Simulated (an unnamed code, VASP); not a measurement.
# Lu in VASP and in the unnamed code

```xyz
1
Lattice="3.1700 0.0000 0.0000 0.0000 3.1700 0.0000 0.0000 0.0000 3.1700" Properties=species:S:1:pos:R:3 pbc="T T T"
Lu    0.0000    0.0000    0.0000
```

Alike in both runs: task relaxation of cell and atoms; functional PBE; k mesh 10 × 10 × 10; occupations fermi-dirac, width 0.1 eV; no spin polarisation.

|  | VASP | unnamed code |
| --- | --- | --- |
| version | VASP 6.6.1 | unnamed code |
| potentials or method | VASP PAW PBE potentials, release 64 (Lu) | plane waves (420 eV) with PAW, scalar-relativistic |
| plane-wave cutoff (eV) | 600 | 420 |
| valence electrons in the cell | 25 | 25 |

The unnamed code gave:

```
relaxed volume (Å³/atom)                                                      : 32.99
relaxed length of the cell vector where the two differ most in proportion (Å) : 3.207
```

What did VASP give for the same quantities?

Relaxed volume (Å³/atom): 33.10; relaxed length of the cell vector where the two differ most in proportion (Å): 3.211.

Neither program's run includes spin-orbit coupling.

Run times:

|  | VASP | unnamed code |
| --- | --- | --- |
| wall time | not given | 9 s |
| run on | 1 core | 1 thread |
| processor | Intel Xeon Platinum 8259CL (Skylake/Cascade Lake) | Intel Xeon Platinum 8259CL (Skylake/Cascade Lake) |
| launch command | `mpirun -np 1 vasp_std > vasp.out` | `dft run input.yaml --threads 1 --pin off --max-ram 3584MiB --backend cpu --events-out ev --progress --plain --runs-dir out` |

Each run was timed once on a shared host, so it is rough. The unnamed code's time covers its whole relaxation, of 4 steps. The unnamed code was a development build. These times show the scale of the cost.
